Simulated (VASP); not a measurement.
# TiH2 in VASP: single point with PBE

Aim: the single point of TiH2 with PBE.

Everything below comes from runs of VASP 6.6.1. Logs are shortened: lines on timing, memory, paths and dates and some standing lists are left out, and cuts for length are marked.

**1. The cell of the first run**

The cell holds a sheet with vacuum, 3 atoms: a = 2.816 Å, b = 6.430 Å, c = 23.800 Å, α = 90.00°, β = 90.00°, γ = 90.00°.

**2. Single point, PBE, collinear spin, ferromagnetic start**

The input, INCAR:

```
SYSTEM = TiH2
  PREC = Accurate
  ENCUT = 520
  EDIFF = 1E-7
  ISMEAR = 0
  SIGMA = 0.1
  LREAL = .False.
  LASPH = .True.
  NELM = 150
  ALGO = Normal
  ISIF = 2
  LWAVE = .False.
  LCHARG = .False.
  ISPIN = 2
  MAGMOM = 1.13 0 0
  LORBIT = 11
  LMAXMIX = 4
  LDIPOL = .True.
  IDIPOL = 3
  DIPOL = 0.5 0.5 0.294
  GGA = PE
  NBANDS = 18
```

The input, KPOINTS:

```
Automatic mesh
0
Gamma
  16 8 1
  0 0 0
```

The input, POSCAR:

```
TiH2
1.0
    2.8160843875      0.0000000000      0.0000000000
    0.0000000000      6.4297216553      0.0000000000
    0.0000000000      0.0000000000     23.8000000000
Ti H
1 2
Direct
    0.0000000000      0.0000000000      0.2941176471
    0.5000000000      0.8025386506      0.2941176471
    0.5000000000      0.1974613494      0.2941176471
```

Potentials or basis: VASP PAW PBE potentials, release 64 (Ti_sv, H).

Launch:

```
> cat potpaw_PBE.64/Ti_sv/POTCAR potpaw_PBE.64/H/POTCAR > POTCAR
> mpirun -np 1 vasp_std > vasp.out
```

OUTCAR:

```text
SYSTEM = TiH2
   PREC = Accurate
   ENCUT = 520
   EDIFF = 1E-7
   ISMEAR = 0
   LREAL = .False.
   LASPH = .True.
   NELM = 150
   ISIF = 2
   ISPIN = 2
   LORBIT = 11
   GGA = PE

 ion  position               nearest neighbor table
   1  0.000  0.000  0.294-   2 1.90   3 1.90   2 1.90   3 1.90
   2  0.500  0.803  0.294-   1 1.90   1 1.90
   3  0.500  0.197  0.294-   1 1.90   1 1.90

  LATTYP: Found a simple orthorhombic cell.
 ALAT       =     2.8160843875
 B/A-ratio  =     2.2832134164
 C/A-ratio  =     8.4514512795

  Lattice vectors:

 A1 = (   2.8160843875,   0.0000000000,   0.0000000000)
 A2 = (   0.0000000000,   6.4297216553,   0.0000000000)
 A3 = (   0.0000000000,   0.0000000000,  23.8000000000)

Analysis of symmetry for initial positions (statically):
=====================================================================
 Subroutine PRICEL returns:
 Original cell was already a primitive cell.

 Routine SETGRP: Setting up the symmetry group for a
 simple orthorhombic supercell.

 Subroutine GETGRP returns: Found  8 space group operations
 (whereof  4 operations were pure point group operations)
 out of a pool of  8 trial point group operations.

The static configuration has the point symmetry C_2v.
 The point group associated with its full space group is D_2h.

Analysis of symmetry for dynamics (positions and initial velocities):
=====================================================================
 Subroutine PRICEL returns:
 Original cell was already a primitive cell.

 Routine SETGRP: Setting up the symmetry group for a
 simple orthorhombic supercell.

 Subroutine GETGRP returns: Found  8 space group operations
 (whereof  4 operations were pure point group operations)
 out of a pool of  8 trial point group operations.

The dynamic configuration has the point symmetry C_2v.
 The point group associated with its full space group is D_2h.

Analysis of structural, dynamic, and magnetic symmetry:
=====================================================================
 Subroutine PRICEL returns:
 Original cell was already a primitive cell.

 Routine SETGRP: Setting up the symmetry group for a
 simple orthorhombic supercell.

 Subroutine GETGRP returns: Found  8 space group operations
 (whereof  4 operations were pure point group operations)
 out of a pool of  8 trial point group operations.

The overall configuration has the point symmetry C_2v.
 The point group associated with its full space group is D_2h.

 Subroutine INISYM returns: Found  8 space group operations
 (whereof  4 operations are pure point group operations),
 and found     1 'primitive' translations

----------------------------------------------------------------------------------------

                                     Primitive cell

  volume of cell :     430.9380

  direct lattice vectors                    reciprocal lattice vectors
     2.816084388  0.000000000  0.000000000     0.355102995  0.000000000  0.000000000
     0.000000000  6.429721655  0.000000000     0.000000000  0.155527728  0.000000000
     0.000000000  0.000000000 23.800000000     0.000000000  0.000000000  0.042016807

  length of vectors
     2.816084388  6.429721655 23.800000000     0.355102995  0.155527728  0.042016807

  position of ions in fractional coordinates (direct lattice)
     0.000000000  0.000000000  0.294117647
     0.500000000  0.802538651  0.294117647
     0.500000000  0.197461349  0.294117647

  ion indices of the primitive-cell ions
   primitive index   ion index
                 1           1
                 2           2
                 3           3

----------------------------------------------------------------------------------------

 KPOINTS: Automatic mesh

Automatic generation of k-mesh.
 Grid dimensions read from file:
 generate k-points for:   16    8    1

 Generating k-lattice:

  Cartesian coordinates                     Fractional coordinates (reciprocal lattice)
     0.022193937  0.000000000  0.000000000     0.062500000  0.000000000  0.000000000
     0.000000000  0.019440966  0.000000000     0.000000000  0.125000000  0.000000000
     0.000000000  0.000000000  0.042016807     0.000000000  0.000000000  1.000000000

  Length of vectors
     0.022193937  0.019440966  0.042016807

  Shift w.r.t. Gamma in fractional coordinates (k-lattice)
     0.000000000  0.000000000  0.000000000

 Subroutine IBZKPT returns following result:
 ===========================================

 Found     45 irreducible k-points:

 Following reciprocal coordinates:
            Coordinates               Weight
  0.000000  0.000000  0.000000      1.000000
  0.062500  0.000000  0.000000      2.000000
  0.125000  0.000000  0.000000      2.000000
  0.187500  0.000000  0.000000      2.000000
  0.250000  0.000000  0.000000      2.000000
  0.312500  0.000000  0.000000      2.000000
[... 16 lines left out ...]
  0.250000  0.250000  0.000000      4.000000
  0.312500  0.250000  0.000000      4.000000
 [... further k-points ...]
   k-points           NKPTS =     45   k-points in BZ     NKDIM =     45   number of bands    NBANDS=     18
   number of dos      NEDOS =    301   number of ions     NIONS =      3
   total plane-waves  NPLWV = 207360
   dimension x,y,z NGX =    24 NGY =   48 NGZ =  180
   dimension x,y,z NGXF=    48 NGYF=   96 NGZF=  360
   ions per type =               1   2
   NGX,Y,Z   is equivalent  to a cutoff of  14.17, 12.41, 12.57 a.u.
   NGXF,Y,Z  is equivalent  to a cutoff of  28.34, 24.82, 25.15 a.u.
 SYSTEM =  TiH2
   PREC   = accura    normal or accurate (medium, high low for compatibility)
   ISTART =      0    job   : 0-new  1-cont  2-samecut
   ICHARG =      2    charge: 1-file 2-atom 10-const
   ISPIN  =      2    spin polarized calculation?
   LNONCOLLINEAR =      F non collinear calculations
   LSORBIT =      F    spin-orbit coupling
   LASPH  =      T    aspherical Exc in radial PAW
   ENCUT  =  520.0 eV  38.22 Ry    6.18 a.u.   5.24 11.96 44.25*2*pi/ulx,y,z
   NELM   =    150;   NELMIN=  2; NELMDL= -5     # of ELM steps
   EDIFF  = 0.1E-06   stopping-criterion for ELM
   LREAL  =      F    real-space projection
   EDIFFG = 0.1E-05   stopping-criterion for IOM
   NSW    =      0    number of steps for IOM
   IBRION =     -1    ionic relax: 0-MD 1-quasi-New 2-CG
   NFREE  =      0    steps in history (QN), initial steepest desc. (CG)
   ISIF   =      2    stress and relaxation
   ISYM   =      2    0-nonsym 1-usesym 2-fastsym
   POTIM  = 0.5000    time-step for ionic-motion
   TEBEG  =    0.0;   TEEND  =   0.0 temperature during run
   PSTRESS=    0.0 pullay stress
   NELECT =      14.0000    total number of electrons
   NUPDOWN=      -1.0000    fix difference up-down
   EMIN   =  10.00;   EMAX   =-10.00  energy-range for DOS
   EFERMI =   0.00;   METHOD = LEGACY
   ISMEAR =     0;   SIGMA  =   0.10  broadening in eV -4-tet -1-fermi 0-gaus
   EFERMI_NEDOS =   21; number of points for ismear=-14 and -15
   IALGO  =     38    algorithm
   IMIX   =      4    mixing-type and parameters
     AMIX     =   0.40;   BMIX     =  1.00
     AMIX_MAG =   1.60;   BMIX_MAG =  1.00
  volume/ion in A,a.u.               =     143.65       969.37
  Fermi-wavevector in a.u.,A,eV,Ry     =   0.522371  0.987138  3.712645  0.272872
  Thomas-Fermi vector in A             =   1.541145
   LORBIT       =     11    0 simple, 1 ext, 2 COOP (PROOUT), +10 PAW based schemes
   GGA     = PE    functional components
   LHFCALC =     F    Hartree Fock is set to
   AEXX    =    0.0000 exact exchange contribution
   IVDW    =     0    specifies the selected vdW correction
   LEPSILON=     F    determine dielectric tensor
   LRPA    =     F    only Hartree local field effects (RPA)
 spin polarized calculation
 Gauss-broadening in eV      SIGMA  =   0.10
  energy-cutoff  :      520.00
  volume of cell :      430.94
 maximum number of plane-waves:     11700
 NGX is ok and might be reduce to    24
   NGX = 11   NGY = 23   NGZ = 89

 dipolmoment           0.000000      0.000000      0.000085 electrons x Angstroem

 number of electron      13.9999992 magnetization       2.0000029

 dipolmoment           0.000000      0.000000     -0.000001 electrons x Angstroem

 Free energy of the ion-electron system (eV)
  ---------------------------------------------------
  ext. energy  EPLUGINS =         0.00000000
  ---------------------------------------------------
  free energy    TOTEN  =       -12.80691556 eV

  energy without entropy =      -12.79409176  energy(sigma->0) =      -12.80050366

 E-fermi :  -3.0629     XC(G=0):  -1.2952

 val. band max:       -3.1141085407   @ k =   0.3750   0.5000   0.0000
 cond. band min:      -3.0617200847   @ k =   0.4375   0.0000   0.0000
 fundamental gap:      0.0523884560
 Fermi energy:        -3.0629205881

 spin component 1

 k-point     1 :       0.0000    0.0000    0.0000
  band No.  band energies     occupation
      1     -60.8845      1.00000
      2     -37.3250      1.00000
      3     -37.1383      1.00000
      4     -36.7657      1.00000
      5      -8.9676      1.00000
      6      -5.8856      1.00000
[... 481 lines left out ...]
      5      -7.0622      1.00000
      6      -6.9291      1.00000
[... 10 lines left out ...]
     17       3.3424      0.00000
     18       3.6178      0.00000

 [... further k-points ...]

 spin component 2

 k-point     1 :       0.0000    0.0000    0.0000
  band No.  band energies     occupation
      1     -59.4817      1.00000
      2     -35.8782      1.00000
      3     -35.7353      1.00000
      4     -35.3870      1.00000
      5      -8.4969      1.00000
      6      -5.8099      1.00000
[... 481 lines left out ...]
      5      -6.7618      1.00000
      6      -6.6760      1.00000
[... 10 lines left out ...]
     17       3.6353      0.00000
     18       3.8533      0.00000

 [... further k-points ...]

------------------------ aborting loop because EDIFF is reached ----------------------------------------

 vacuum level on the upper side and lower side of the slab       (xc-potential included)        -0.058        -0.058

  FORCE on cell =-STRESS in cart. coord.  units (eV):
  Direction    XX          YY          ZZ          XY          YZ          ZX
  --------------------------------------------------------------------------------------
  -------------------------------------------------------------------------------------
  Total       -0.0326541     -0.0128227     -0.0302214      0.0000000      0.0000000      0.0000000
  in kB       -0.1214040     -0.0476733     -0.1123595      0.0000000      0.0000000      0.0000000
  external PRESSURE =      -0.0938123 kB  Pullay stress =       0.0000000 kB

 VOLUME and BASIS-vectors are now :
 -----------------------------------------------------------------------------
  energy-cutoff  :      520.00
  volume of cell :      430.94
      direct lattice vectors                 reciprocal lattice vectors
     2.816084388  0.000000000  0.000000000     0.355102995  0.000000000  0.000000000
     0.000000000  6.429721655  0.000000000     0.000000000  0.155527728  0.000000000
     0.000000000  0.000000000 23.800000000     0.000000000  0.000000000  0.042016807

 POSITION                                       TOTAL-FORCE (eV/Angst)
 -----------------------------------------------------------------------------------
      0.00000      0.00000      7.00000         0.000000      0.000000      0.000000
      1.40804      5.16010      7.00000         0.000000     -0.001101     -0.000000
      1.40804      1.26962      7.00000         0.000000      0.001101     -0.000000
 -----------------------------------------------------------------------------------
    total drift:                                0.000000      0.000000      0.000005

  FREE ENERGIE OF THE ION-ELECTRON SYSTEM (eV)
  ---------------------------------------------------
  free  energy   TOTEN  =       -12.8069155571 eV

  energy  without entropy=      -12.7940917630  energy(sigma->0) =      -12.80050366

 vacuum level on the upper side and lower side of the slab         0.536         0.537

 total charge

# of ion       s       p       d       tot
------------------------------------------
    1        2.178   6.099   1.887  10.164
    2        0.557   0.006   0.000   0.563
    3        0.557   0.006   0.000   0.563
--------------------------------------------------
tot          3.292   6.110   1.887  11.289

 magnetization (x)

# of ion       s       p       d       tot
------------------------------------------
    1        0.027   0.019   1.432   1.478
    2       -0.018   0.003   0.000  -0.015
    3       -0.018   0.003   0.000  -0.015
--------------------------------------------------
tot         -0.009   0.025   1.432   1.448
```

It took 51 min on 1 thread of AMD EPYC 7R13, shared host; peak memory 0.95 GiB.

Results:

- Free energy: -12.8069 eV
- Band gap on the k mesh: zero (filled and empty bands overlap)
- Net moment: 2.00 μB per cell
- Site moments: Ti +1.48; H -0.01 μB
- Valence electrons inside the program's atomic spheres: Ti 10.16; H 0.56
